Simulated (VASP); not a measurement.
# Mn4O3 (P1) in VASP: single point with PBE

Aim: the single point of Mn4O3 with PBE.

Everything below comes from runs of VASP 6.6.1. Logs are shortened: lines on timing, memory, paths and dates and some standing lists are left out, and cuts for length are marked.

### 1 The cell of the first run

The typed cell holds 7 atoms: a = 4.440 Å, b = 4.440 Å, c = 4.440 Å, α = 90.00°, β = 90.00°, γ = 90.00°.

### 2 Single point, PBE

The input, INCAR:

```
SYSTEM = Mn4O3
  ALGO = Normal
  EDIFF = 1E-6
  ENCUT = 600
  GGA = PE
  GGA_COMPAT = .FALSE.
  ISIF = 2
  ISMEAR = 0
  LASPH = .TRUE.
  LCHARG = .FALSE.
  LREAL = .FALSE.
  LWAVE = .FALSE.
  NBANDS = 44
  NELM = 120
  PREC = Accurate
  SIGMA = 0.05
```

The input, KPOINTS:

```
k-points
0
G
  2 2 2
  0 0 0
```

The input, POSCAR:

```
Mn4O3
1.0
    4.4400000000      0.0000000000      0.0000000000
    0.0000000000      4.4400000000      0.0000000000
    0.0000000000      0.0000000000      4.4400000000
Mn O
4 3
Direct
    0.0011200000      0.0075990000      0.0032860000
    0.0033410000      0.5019460000      0.5011540000
    0.5020560000      0.9999890000      0.4979100000
    0.4974130000      0.4966440000      0.0010180000
    0.5020070000      0.5052840000      0.5018540000
    0.0011690000      0.0023450000      0.5002960000
    0.9945910000      0.5035450000      0.9989310000
```

Potentials or basis: VASP PAW PBE potentials, release 64 (Mn_pv, O).

The run is started by

```
cat potpaw_PBE.64/Mn_pv/POTCAR potpaw_PBE.64/O/POTCAR > POTCAR
mpirun -np 1 vasp_std > vasp.out
```

OUTCAR:

```text
SYSTEM = Mn4O3
   EDIFF = 1E-6
   ENCUT = 600
   GGA = PE
   ISIF = 2
   ISMEAR = 0
   LASPH = .TRUE.
   LREAL = .FALSE.
   NELM = 120
   PREC = Accurate

 ion  position               nearest neighbor table
   1  0.001  0.008  0.003-   7 2.20   6 2.21   6 2.23   7 2.24   4 3.09   2 3.12   4 3.12   3 3.12
                             3 3.13   2 3.13   2 3.15   3 3.15   3 3.16   4 3.16   2 3.16
   2  0.003  0.502  0.501-   7 2.21   5 2.21   6 2.22   6 2.22   5 2.23   7 2.23   1 3.12   4 3.12
                             4 3.12   1 3.13   3 3.13   3 3.14   3 3.14   3 3.15   1 3.15   4 3.16
   3  0.502  1.000  0.498-   5 2.20   6 2.22   6 2.22   5 2.24   4 3.12   1 3.12   1 3.13   2 3.13
                             2 3.14   4 3.14   4 3.14   2 3.14   2 3.15   1 3.15   1 3.16   4 3.16
   4  0.497  0.497  0.001-   7 2.21   5 2.22   5 2.22   7 2.23   1 3.09   1 3.12   3 3.12   2 3.12
                             2 3.12   3 3.14   3 3.14   2 3.16   2 3.16   3 3.16   1 3.16
   5  0.502  0.505  0.502-   3 2.20   2 2.21   4 2.22   4 2.22   2 2.23   3 2.24
   6  0.001  0.002  0.500-   1 2.21   3 2.22   2 2.22   2 2.22   3 2.22   1 2.23
   7  0.995  0.504  0.999-   1 2.20   4 2.21   2 2.21   2 2.23   4 2.23   1 2.24

  LATTYP: Found a simple cubic cell.
 ALAT       =     4.4400000000

  Lattice vectors:

 A1 = (   4.4400000000,   0.0000000000,   0.0000000000)
 A2 = (   0.0000000000,   4.4400000000,   0.0000000000)
 A3 = (   0.0000000000,   0.0000000000,   4.4400000000)

Analysis of symmetry for initial positions (statically):
=====================================================================
 Subroutine PRICEL returns:
 Original cell was already a primitive cell.

 Routine SETGRP: Setting up the symmetry group for a
 simple cubic supercell.

 Subroutine GETGRP returns: Found  1 space group operations
 (whereof  1 operations were pure point group operations)
 out of a pool of 48 trial point group operations.

The static configuration has the point symmetry C_1 .

Analysis of symmetry for dynamics (positions and initial velocities):
=====================================================================
 Subroutine PRICEL returns:
 Original cell was already a primitive cell.

 Routine SETGRP: Setting up the symmetry group for a
 simple cubic supercell.

 Subroutine GETGRP returns: Found  1 space group operations
 (whereof  1 operations were pure point group operations)
 out of a pool of 48 trial point group operations.

The dynamic configuration has the point symmetry C_1 .

 Subroutine INISYM returns: Found  1 space group operations
 (whereof  1 operations are pure point group operations),
 and found     1 'primitive' translations

----------------------------------------------------------------------------------------

                                     Primitive cell

  volume of cell :      87.5284

  direct lattice vectors                    reciprocal lattice vectors
     4.440000000  0.000000000  0.000000000     0.225225225  0.000000000  0.000000000
     0.000000000  4.440000000  0.000000000     0.000000000  0.225225225  0.000000000
     0.000000000  0.000000000  4.440000000     0.000000000  0.000000000  0.225225225

  length of vectors
     4.440000000  4.440000000  4.440000000     0.225225225  0.225225225  0.225225225

  position of ions in fractional coordinates (direct lattice)
     0.001120000  0.007599000  0.003286000
     0.003341000  0.501946000  0.501154000
     0.502056000  0.999989000  0.497910000
     0.497413000  0.496644000  0.001018000
     0.502007000  0.505284000  0.501854000
     0.001169000  0.002345000  0.500296000
     0.994591000  0.503545000  0.998931000

  ion indices of the primitive-cell ions
   primitive index   ion index
                 1           1
                 2           2
                 3           3
                 4           4
                 5           5
                 6           6
                 7           7

----------------------------------------------------------------------------------------

 KPOINTS: k-points

Automatic generation of k-mesh.
 Grid dimensions read from file:
 generate k-points for:    2    2    2

 Generating k-lattice:

  Cartesian coordinates                     Fractional coordinates (reciprocal lattice)
     0.112612613  0.000000000  0.000000000     0.500000000  0.000000000  0.000000000
     0.000000000  0.112612613  0.000000000     0.000000000  0.500000000  0.000000000
     0.000000000  0.000000000  0.112612613     0.000000000  0.000000000  0.500000000

  Length of vectors
     0.112612613  0.112612613  0.112612613

  Shift w.r.t. Gamma in fractional coordinates (k-lattice)
     0.000000000  0.000000000  0.000000000

 Subroutine IBZKPT returns following result:
 ===========================================

 Found      8 irreducible k-points:

 Following reciprocal coordinates:
            Coordinates               Weight
  0.000000  0.000000  0.000000      1.000000
  0.500000  0.000000  0.000000      1.000000
  0.000000  0.500000  0.000000      1.000000
  0.000000  0.000000  0.500000      1.000000
  0.500000  0.500000  0.000000      1.000000
  0.000000  0.500000  0.500000      1.000000
  0.500000  0.000000  0.500000      1.000000
  0.500000  0.500000  0.500000      1.000000
   k-points           NKPTS =      8   k-points in BZ     NKDIM =      8   number of bands    NBANDS=     44
   number of dos      NEDOS =    301   number of ions     NIONS =      7
   total plane-waves  NPLWV =  46656
   dimension x,y,z NGX =    36 NGY =   36 NGZ =   36
   dimension x,y,z NGXF=    72 NGYF=   72 NGZF=   72
   ions per type =               4   3
   NGX,Y,Z   is equivalent  to a cutoff of  13.48, 13.48, 13.48 a.u.
   NGXF,Y,Z  is equivalent  to a cutoff of  26.96, 26.96, 26.96 a.u.
 SYSTEM =  Mn4O3
   PREC   = accura    normal or accurate (medium, high low for compatibility)
   ISTART =      0    job   : 0-new  1-cont  2-samecut
   ICHARG =      2    charge: 1-file 2-atom 10-const
   ISPIN  =      1    spin polarized calculation?
   LNONCOLLINEAR =      F non collinear calculations
   LSORBIT =      F    spin-orbit coupling
   LASPH  =      T    aspherical Exc in radial PAW
   ENCUT  =  600.0 eV  44.10 Ry    6.64 a.u.   8.87  8.87  8.87*2*pi/ulx,y,z
   NELM   =    120;   NELMIN=  2; NELMDL= -5     # of ELM steps
   EDIFF  = 0.1E-05   stopping-criterion for ELM
   LREAL  =      F    real-space projection
   EDIFFG = 0.1E-04   stopping-criterion for IOM
   NSW    =      0    number of steps for IOM
   IBRION =     -1    ionic relax: 0-MD 1-quasi-New 2-CG
   NFREE  =      0    steps in history (QN), initial steepest desc. (CG)
   ISIF   =      2    stress and relaxation
   ISYM   =      2    0-nonsym 1-usesym 2-fastsym
   POTIM  = 0.5000    time-step for ionic-motion
   TEBEG  =    0.0;   TEEND  =   0.0 temperature during run
   PSTRESS=    0.0 pullay stress
   NELECT =      70.0000    total number of electrons
   NUPDOWN=      -1.0000    fix difference up-down
   EMIN   =  10.00;   EMAX   =-10.00  energy-range for DOS
   EFERMI =   0.00;   METHOD = LEGACY
   ISMEAR =     0;   SIGMA  =   0.05  broadening in eV -4-tet -1-fermi 0-gaus
   EFERMI_NEDOS =   21; number of points for ismear=-14 and -15
   IALGO  =     38    algorithm
   IMIX   =      4    mixing-type and parameters
     AMIX     =   0.40;   BMIX     =  1.00
     AMIX_MAG =   1.60;   BMIX_MAG =  1.00
  volume/ion in A,a.u.               =      12.50        84.38
  Fermi-wavevector in a.u.,A,eV,Ry     =   1.519583  2.871596 31.417671  2.309134
  Thomas-Fermi vector in A             =   2.628550
   LORBIT       =      0    0 simple, 1 ext, 2 COOP (PROOUT), +10 PAW based schemes
   GGA     = PE    functional components
   LHFCALC =     F    Hartree Fock is set to
   AEXX    =    0.0000 exact exchange contribution
   IVDW    =     0    specifies the selected vdW correction
   LEPSILON=     F    determine dielectric tensor
   LRPA    =     F    only Hartree local field effects (RPA)
 non-spin polarized calculation
 Gauss-broadening in eV      SIGMA  =   0.05
  energy-cutoff  :      600.00
  volume of cell :       87.53
 maximum number of plane-waves:      2968
 NGX is ok and might be reduce to    36

 number of electron      69.9999991 magnetization

 Free energy of the ion-electron system (eV)
  ---------------------------------------------------
  ext. energy  EPLUGINS =         0.00000000
  ---------------------------------------------------
  free energy    TOTEN  =       -49.00650437 eV

  energy without entropy =      -48.95958657  energy(sigma->0) =      -48.98304547

 E-fermi :   5.9674     XC(G=0): -11.5955

 val. band max:        5.9645555918   @ k =   0.5000   0.5000   0.5000
 cond. band min:       6.0031888159   @ k =   0.5000   0.0000   0.5000
 fundamental gap:      0.0386332241
 Fermi energy:         5.9673680871

 k-point     1 :       0.0000    0.0000    0.0000
  band No.  band energies     occupation
      1     -42.1342      2.00000
      2     -42.1324      2.00000
      3     -42.1304      2.00000
      4     -42.1131      2.00000
      5     -42.1114      2.00000
      6     -42.1088      2.00000
[... 36 lines left out ...]
     43       6.3839      0.00000
     44       6.3870      0.00000

 k-point     2 :       0.5000    0.0000    0.0000
  band No.  band energies     occupation
      1     -42.1284      2.00000
      2     -42.1215      2.00000
      3     -42.1187      2.00000
      4     -42.1134      2.00000
      5     -42.1130      2.00000
      6     -42.1107      2.00000
[... 36 lines left out ...]
     43       6.4432      0.00000
     44       7.1319      0.00000

 k-point     3 :       0.0000    0.5000    0.0000
  band No.  band energies     occupation
      1     -42.1249      2.00000
      2     -42.1222      2.00000
      3     -42.1218      2.00000
      4     -42.1143      2.00000
      5     -42.1126      2.00000
      6     -42.1099      2.00000
[... 224 lines left out ...]
     43       7.7792      0.00000
     44       7.8007      0.00000

 k-point     8 :       0.5000    0.5000    0.5000
  band No.  band energies     occupation
      1     -42.1537      2.00000
      2     -42.1487      2.00000
      3     -42.1469      2.00000
      4     -42.0996      2.00000
      5     -42.0936      2.00000
      6     -42.0922      2.00000
[... 36 lines left out ...]
     43       7.8223      0.00000
     44       7.8292      0.00000

------------------------ aborting loop because EDIFF is reached ----------------------------------------

  FORCE on cell =-STRESS in cart. coord.  units (eV):
  Direction    XX          YY          ZZ          XY          YZ          ZX
  --------------------------------------------------------------------------------------
  -------------------------------------------------------------------------------------
  Total      -20.4498871    -20.4971325    -20.4171155     -0.0302100     -0.0028202     -0.0060187
  in kB     -374.3282361   -375.1930454   -373.7283617     -0.5529830     -0.0516232     -0.1101696
  external PRESSURE =    -374.4165477 kB  Pullay stress =       0.0000000 kB

 VOLUME and BASIS-vectors are now :
 -----------------------------------------------------------------------------
  energy-cutoff  :      600.00
  volume of cell :       87.53
      direct lattice vectors                 reciprocal lattice vectors
     4.440000000  0.000000000  0.000000000     0.225225225  0.000000000  0.000000000
     0.000000000  4.440000000  0.000000000     0.000000000  0.225225225  0.000000000
     0.000000000  0.000000000  4.440000000     0.000000000  0.000000000  0.225225225

 POSITION                                       TOTAL-FORCE (eV/Angst)
 -----------------------------------------------------------------------------------
      0.00497      0.03374      0.01459         0.045162      0.274783      0.202404
      0.01483      2.22864      2.22512         0.130265     -0.103355      0.031425
      2.22913      4.43995      2.21072         0.034423     -0.234112     -0.043105
      2.20851      2.20510      0.00452         0.126990     -0.108757     -0.019982
      2.22891      2.24346      2.22823        -0.064289      0.321925      0.035943
      0.00519      0.01041      2.22131        -0.094807      0.041148     -0.168877
      4.41598      2.23574      4.43525        -0.177746     -0.191632     -0.037808
 -----------------------------------------------------------------------------------
    total drift:                                0.000470      0.000459     -0.000548

  FREE ENERGIE OF THE ION-ELECTRON SYSTEM (eV)
  ---------------------------------------------------
  free  energy   TOTEN  =       -49.0065043720 eV

  energy  without entropy=      -48.9595865654  energy(sigma->0) =      -48.98304547
```

It took 64 s on 1 thread of Intel Xeon 8481C, shared host; peak memory 0.21 GiB.

Results:

* Free energy: -49.0065 eV
* Pressure: -37.4 GPa
* Largest force: 0.344 eV/Å
* Band gap on the k mesh: zero (bands 35 and 36 overlap by 0.20 eV)

Forces in eV/Å, atoms in the order of the input:
```
Mn   0.045  0.275  0.202
Mn   0.130 -0.103  0.031
Mn   0.034 -0.234 -0.043
Mn   0.127 -0.109 -0.020
O   -0.064  0.322  0.036
O   -0.095  0.041 -0.169
O   -0.178 -0.192 -0.038
```

Stress tensor (GPa, compression positive):
```
-37.43  -0.06  -0.01
 -0.06 -37.52  -0.01
 -0.01  -0.01 -37.37
```

Levels at points of the mesh, in eV from the Fermi level:
```
           k point  band 33  band 34  band 35  band 36  band 37  band 38  band 39  band 40
(0.00, 0.00, 0.00)    -0.40    -0.03     0.16     0.17     0.27     0.27     0.28     0.28
(0.50, 0.00, 0.00)    -0.26    -0.14    -0.13    -0.03     0.07     0.08     0.19     0.27
(0.00, 0.50, 0.00)    -0.26    -0.14    -0.13    -0.04     0.07     0.08     0.19     0.27
(0.00, 0.00, 0.50)    -0.26    -0.15    -0.14    -0.04     0.07     0.07     0.20     0.27
(0.50, 0.50, 0.00)    -0.13    -0.07    -0.03    -0.02     0.04     0.13     0.13     0.35
(0.00, 0.50, 0.50)    -0.15    -0.08    -0.03    -0.02     0.04     0.13     0.13     0.34
(0.50, 0.00, 0.50)    -0.15    -0.08    -0.05    -0.02     0.04     0.13     0.15     0.34
(0.50, 0.50, 0.50)     0.00     0.09     0.09     0.10     0.13     0.81     0.81     0.81
```

Caveat: the k points lie up to 0.71 Å⁻¹ apart; the run has no spin polarisation.

The gap in the log of VASP goes by the Fermi energy; the results here count the filled bands.